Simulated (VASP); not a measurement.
# ErC3 in VASP: a series of runs, part 2 of 2

VASP 6.6.1. The steps go on from the part before.

## (3) Relaxation of shape and atoms at fixed volume, PBE (13.60 Å³/atom)

This run uses another cell than the first one, of 13.60 Å³/atom.

Contents of INCAR:

```
SYSTEM = ErC3
  PREC = Accurate
  ENCUT = 600
  EDIFF = 1E-7
  ISMEAR = 0
  SIGMA = 0.1
  LREAL = .FALSE.
  LASPH = .TRUE.
  NELM = 200
  ALGO = Normal
  ISIF = 4
  LWAVE = .FALSE.
  LCHARG = .FALSE.
  GGA = PE
  IBRION = 2
  NSW = 50
  EDIFFG = -0.01
  GGA_COMPAT = .FALSE.
  NELMIN = 4
  LMAXMIX = 6
```

Contents of KPOINTS:

```
regular mesh
0
G
  12 12 8
  0 0 0
```

Contents of POSCAR:

```
ErC3
1.0
    3.0328970528     -1.7471400226      0.0286016885
    3.0328970528      1.7471400226      0.0286016885
   -2.0749695599      0.0000000000      5.1117106022
Er C
1 3
Direct
    0.0000000000      0.0000000000      0.5000000000
    0.5000000000      0.5000000000      0.0000000000
    0.5839592271      0.5839592271      0.2510340168
    0.4160407729      0.4160407729      0.7489659832
```

Potentials or basis: VASP PAW PBE potentials, release 64 (Er_3, C), 4f in core.

Run with:

```sh
$ cat potpaw_PBE.64/Er_3/POTCAR potpaw_PBE.64/C/POTCAR > POTCAR
$ mpirun -np 1 vasp_std > vasp.out
```

Wall time 11 min (1 thread of AMD EPYC 9R45 (Zen 5), shared host); peak memory 0.41 GiB.

Results (log left out):

```
Free energy                  : -30.9872 eV
Energy gained by relaxing    : 2.1 meV/atom
Ionic steps                  : 6
Pressure after relaxing      : 11.2 GPa
Largest force after relaxing : 0.003 eV/Å
Band gap on the k mesh       : zero (an odd number of electrons rules out a gap without spin polarisation)
```

Forces in eV/Å, atoms in the order of the input:
```
Er   0.000  0.000  0.000
C    0.000  0.000  0.000
C   -0.001  0.000 -0.003
C    0.001  0.000  0.003
```

Stress tensor (GPa, compression positive):
```
11.26  0.00  0.01
 0.00 11.21  0.00
 0.01  0.00 11.11
```

The path:
```csv
step,energy change (eV),largest force (eV/Å),pressure (GPa),volume (Å³)
1,0.0000,0.6399,12.76,54.38
2,0.1242,2.8502,6.53,54.38
3,-0.0071,0.1057,11.43,54.38
4,-0.0071,0.0804,11.47,54.38
5,-0.0079,0.0541,11.37,54.38
6,-0.0085,0.0034,11.19,54.38
```

Final structure:
```cif
data_structure
_symmetry_space_group_name_H-M 'P 1'
_symmetry_Int_Tables_number 1
_cell_length_a 3.4847
_cell_length_b 3.4847
_cell_length_c 5.5579
_cell_angle_alpha 108.357
_cell_angle_beta 108.357
_cell_angle_gamma 59.868
_cell_volume 54.38
loop_
_atom_site_label
_atom_site_type_symbol
_atom_site_fract_x
_atom_site_fract_y
_atom_site_fract_z
_atom_site_occupancy
Er1 Er 0.00000 0.00000 0.50000 1
C1 C 0.50000 0.50000 0.00000 1
C2 C 0.58385 0.58385 0.25062 1
C3 C 0.41615 0.41615 0.74938 1
```

Levels at points of the mesh, in eV from the Fermi level:
| k point | band 7 | band 8 | band 9 | band 10 | band 11 | band 12 | band 13 | band 14 |
| --- | --- | --- | --- | --- | --- | --- | --- | --- |
| (0.00, 0.00, 0.00) | -2.37 | -2.37 | -1.90 | -0.89 | -0.87 | 3.36 | 4.86 | 4.90 |
| (0.50, 0.00, 0.00) | -4.08 | -3.57 | -3.35 | -0.14 | 1.00 | 1.66 | 4.31 | 5.39 |
| (0.50, 0.50, 0.00) | -4.36 | -2.81 | -2.58 | -2.31 | -0.54 | 2.72 | 5.69 | 6.60 |
| (0.00, 0.00, 0.50) | -3.10 | -3.09 | -2.99 | 1.60 | 1.60 | 3.01 | 3.03 | 4.09 |
| (0.50, 0.00, 0.50) | -4.37 | -2.82 | -2.56 | -2.30 | -0.56 | 2.73 | 5.68 | 6.59 |
| (0.50, 0.50, 0.50) | -4.06 | -3.58 | -3.34 | -0.14 | 1.01 | 1.65 | 4.33 | 5.39 |

Caveat: spin-orbit coupling is left out, which moves the levels of the heavy elements; the 4f electrons are frozen in the core, so they carry no moment and show no levels; an odd number of electrons without spin polarisation forces a metal; a magnetic or distorted state may lie lower. Spin polarisation is off, so any magnetic state and its effect on volume and gap are missing.

## (4) Relaxation of cell and atoms, PBE

This run uses another cell than the first one, of 15.89 Å³/atom.

Contents of INCAR:

```
PREC     = Accurate       # precision mode
ENCUT    = 600            # plane-wave cutoff, eV
EDIFF    = 1E-7           # SCF threshold, eV
ISMEAR   = 0              # smearing method
SIGMA    = 0.2            # smearing width, eV
LREAL    = F              # projectors in reciprocal space
LASPH    = T              # aspherical terms in the spheres
NELM     = 200            # most SCF steps
ALGO     = Normal         # electronic algorithm
ISIF     = 3              # what is computed and relaxed
LWAVE    = F              # write WAVECAR
LCHARG   = F              # write CHGCAR
GGA      = PE             # functional
IBRION   = 2              # ionic algorithm
NSW      = 36             # ionic steps
EDIFFG   = -0.08          # ionic threshold
GGA_COMPAT= F            
NELMIN   = 4            
LMAXMIX  = 6              # l up to which the mixer works
```

Contents of KPOINTS:

```
regular mesh
0
Gamma
  5 5 5
```

Contents of POSCAR:

```
ErC3
1.0
    2.3963458800      1.3835309400      3.1961604900
   -2.3963458800      1.3835309400      3.1961604900
    0.0000000000     -2.7670618700      3.1961604900
Er C
1 3
Direct
    0.5000000000      0.5000000000      0.5000000000
    0.3036218300      0.3036218300      0.3036218300
    0.6963781700      0.6963781700      0.6963781700
    0.0000000000      0.0000000000      0.0000000000
```

Run with:

```sh
$ cat potpaw_PBE.64/Er_3/POTCAR potpaw_PBE.64/C/POTCAR > POTCAR
$ mpirun -np 1 vasp_std > vasp.out
```

Run time: 3.8 min. Hardware: 1 thread of AMD EPYC 9R45 (Zen 5), shared host; peak memory 0.21 GiB.

The run converged. Its results:

```
Free energy                           : -25.1912 eV
Relaxed volume                        : 10.07 Å³/atom
Relaxed cell                          : a = 4.464 Å, b = 4.464 Å, c = 4.464 Å, α = 44.87°, β = 44.87°, γ = 44.87°
Space group after relaxing (to 0.1 Å) : R-3m (No. 166)
Energy gained by relaxing             : 1823.8 meV/atom
Ionic steps                           : 16
Pressure after relaxing               : 0.1 GPa
Largest force after relaxing          : 0.016 eV/Å
Band gap on the k mesh                : zero (an odd number of electrons rules out a gap without spin polarisation)
```

Forces in eV/Å, atoms in the order of the input:
```
Er   0.000  0.000  0.000
C    0.000  0.000  0.016
C    0.000  0.000 -0.016
C    0.000  0.000  0.000
```

Step by step:
| step | energy change (eV) | largest force (eV/Å) | pressure (GPa) | volume (Å³) |
| --- | --- | --- | --- | --- |
| 1 | 0.0000 | 7.3524 | 1.94 | 63.58 |
| 2 | -3.4531 | 0.4546 | -24.57 | 63.15 |
| 3 | -3.4597 | 0.4524 | -24.59 | 63.13 |
| 4 | -5.5944 | 2.3299 | 0.45 | 43.52 |
| 5 | -5.5993 | 2.1996 | -1.96 | 44.28 |
| 6 | -6.0886 | 2.1535 | -0.79 | 42.69 |
| 7 | -7.1653 | 1.1090 | 9.37 | 38.01 |
| 8 | -7.0827 | 0.6353 | 16.17 | 36.44 |
| 9 | -7.1844 | 0.6442 | 11.06 | 37.53 |
| 10 | -7.1216 | 1.2260 | -6.18 | 42.54 |
| 11 | -7.2766 | 0.3338 | 1.97 | 39.56 |
| 12 | -7.2768 | 0.3049 | 2.22 | 39.48 |
| 13 | -7.2941 | 0.0728 | -0.61 | 40.39 |
| 14 | -7.2941 | 0.0519 | -0.45 | 40.34 |
| 15 | -7.2936 | 0.0297 | 0.80 | 40.22 |
| 16 | -7.2952 | 0.0164 | 0.10 | 40.29 |

Final structure:
```xyz
4
Lattice="1.7036 0.9836 4.0069 -1.7036 0.9836 4.0069 0.0000 -1.9672 4.0069" Properties=species:S:1:pos:R:3 pbc="T T T"
Er    0.0000    0.0000    6.0103
C     0.0000    0.0000    3.6008
C     0.0000    0.0000    8.4197
C     0.0000    0.0000    0.0000
```

Levels at points of the mesh, in eV from the Fermi level:
| k point | band 8 | band 9 | band 10 | band 11 | band 12 | band 13 | band 14 |
| --- | --- | --- | --- | --- | --- | --- | --- |
| (0.00, 0.00, 0.00) | -3.61 | -3.43 | -3.43 | -3.01 | -0.78 | 2.12 | 3.03 |

Caveat: the volume moved by over 15 % at a fixed basis, so the end points are rough; spin-orbit coupling is left out, which moves the levels of the heavy elements; the 4f electrons are frozen in the core, so they carry no moment and show no levels; an odd number of electrons without spin polarisation forces a metal; a magnetic or distorted state may lie lower. Spin polarisation is off, so any magnetic state and its effect on volume and gap are missing.

## (5) Single point, PBE

Contents of INCAR:

```
SYSTEM = ErC3
ALGO     = Normal         ! electronic algorithm
EDIFF    = 1E-6           ! SCF threshold, eV
ENCUT    = 600            ! plane-wave cutoff, eV
GGA      = PE             ! functional
GGA_COMPAT= .False.      
ISIF     = 2              ! what is computed and relaxed
ISMEAR   = 0              ! smearing method
LASPH    = .True.         ! aspherical terms in the spheres
LCHARG   = .False.        ! write CHGCAR
LMAXMIX  = 6              ! l up to which the mixer works
LREAL    = .False.        ! projectors in reciprocal space
LWAVE    = .False.        ! write WAVECAR
NBANDS   = 31             ! bands
NELM     = 200            ! most SCF steps
PREC     = Accurate       ! precision mode
SIGMA    = 0.2            ! smearing width, eV
```

Contents of KPOINTS:

```
k-points
0
Gamma
  3 4 3
  0 0 0
```

Contents of POSCAR:

```
ErC3
1.0
    5.6741285044      0.0000000000     -0.2572065551
    0.0000000000      3.6161660265      0.0000000000
   -2.1765088507      0.0000000000      5.9092349431
Er C
2 6
Direct
    0.5000000000      0.0000000000      0.0000000000
    0.5000000000      0.5000000000      0.5000000000
    0.0000000000      0.0000000000      0.5000000000
    0.0000000000      0.5000000000      0.0000000000
    0.7500189425      0.4997905616      0.9204281502
    0.2499810575      0.9997905616      0.5795718498
    0.2499810575      0.5002094384      0.0795718498
    0.7500189425      0.0002094384      0.4204281502
```

Run with:

```sh
$ cat potpaw_PBE.64/Er_3/POTCAR potpaw_PBE.64/C/POTCAR > POTCAR
$ mpirun -np 1 vasp_std > vasp.out
```

Wall time 57 s (1 thread of AMD EPYC 9R45 (Zen 5), shared host); peak memory 0.24 GiB.

Results (log left out):

| Quantity | Value |
| --- | --- |
| Free energy | -62.4061 eV |
| Pressure | 0.4 GPa |
| Largest force | 0.037 eV/Å |
| Band gap on the k mesh | zero (bands 21 and 22 overlap by 1.07 eV) |

Forces in eV/Å, atoms in the order of the input:
```
Er   0.000  0.000  0.000
Er   0.000  0.000  0.000
C    0.000  0.000  0.000
C    0.000  0.000  0.000
C   -0.009  0.003 -0.036
C    0.009  0.003  0.036
C    0.009 -0.003  0.036
C   -0.009 -0.003 -0.036
```

Stress tensor (GPa, compression positive):
```
0.34 0.00 0.03
0.00 0.37 0.00
0.03 0.00 0.44
```

Levels at points of the mesh, in eV from the Fermi level:
```csv
k point,band 19,band 20,band 21,band 22,band 23,band 24,band 25,band 26
"(0.00, 0.00, 0.00)",-1.98,-0.87,-0.83,-0.47,2.63,3.13,4.49,4.52
"(0.00, 0.50, 0.00)",-0.44,-0.44,-0.37,-0.37,3.32,3.32,3.82,3.82
```

Caveat: the k points lie up to 0.43 Å⁻¹ apart, too coarse for converged energies and pressures of a metal; spin-orbit coupling is left out, which moves the levels of the heavy elements; the 4f electrons are frozen in the core, so they carry no moment and show no levels. Spin polarisation is off, so any magnetic state and its effect on volume and gap are missing.

## (6) Summary

```tsv
task	cell	k mesh	smearing	gap on the mesh (eV)	pressure (GPa)	largest force (eV/Å)
relaxation of shape and atoms at fixed volume	relaxed from a = 3.448, b = 3.448, c = 5.492 Å, angles 108.4, 108.4, 59.8°, 4 atoms, atomic positions A	12 × 12 × 8	gaussian 0.1 eV	none	16.1	-
relaxation of shape and atoms at fixed volume	relaxed from a = 3.500, b = 3.500, c = 5.517 Å, angles 108.6, 108.6, 59.9°, 4 atoms, atomic positions B	12 × 12 × 8	gaussian 0.1 eV	none	11.2	-
relaxation of cell and atoms	relaxed from a = 4.228 Å, angles 69.1°, 4 atoms, atomic positions C	5 × 5 × 5	gaussian 0.2 eV	none	0.1	0.02
single point	a = 5.680, b = 3.616, c = 6.297 Å, angles 90.0, 112.8, 90.0°, 8 atoms, atomic positions D	3 × 4 × 3	gaussian 0.2 eV	none	0.4	0.04
```

Alike in all rows: level PBE; potentials or basis VASP PAW PBE potentials, release 64 (Er_3, C), 4f in core; no spin polarisation; cutoff (eV) 600.

Caveats: some runs use coarse meshes; spin-orbit coupling is left out, which moves the levels of the heavy elements; the 4f electrons are frozen in the core, so they carry no moment and show no levels; an odd number of electrons without spin polarisation forces a metal (at least some runs); a magnetic or distorted state may lie lower (at least some runs); the volume moved by over 15 % at a fixed basis, so the end points are rough (at least some runs).

Total energies depend on the potentials used, so only differences within one code and one set of settings carry meaning.
